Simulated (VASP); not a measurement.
Runs of VASP 6.6.1 on Si3IrRu. The structure is that of space group Pm-3m (No. 221), or close to it. The cells are those of the table. 

```csv
cell,gap on the mesh (eV),pressure (GPa)
"a = 4.555 Å, 5 atoms",none,0.3
"a = 4.495 Å, 5 atoms",none,0.6
"a = 4.497 Å, 5 atoms",none,(a)
"a = 4.554 Å, 5 atoms",none,0.3
```

Alike in all rows: task single point; level PBE; potentials or basis VASP PAW PBE potentials, release 64 (Si, Ru_pv, Ir); no spin polarisation; k mesh 4 × 4 × 4; cutoff (eV) 500; smearing gaussian 0.2 eV.

**Question.** Fill in the values left out.

**Answer.** (a) 0.5.

Caveats: spin-orbit coupling is left out, which moves the levels of the heavy elements.

A k mesh can miss the band edges, and the runs leave out spin-orbit coupling on Ir, Ru.

A gap of «none» marks levels without a gap at the run's occupations.

Timing: 4 timed runs behind this (PBE single point; inputs of 5 atoms) took 26 to 29 s of wall time each, on one MPI rank of Intel Xeon 6975P-C (Granite Rapids). Launch command: `mpirun -np 1 vasp_std > vasp.out`. The hosts were shared, so the times are rough.
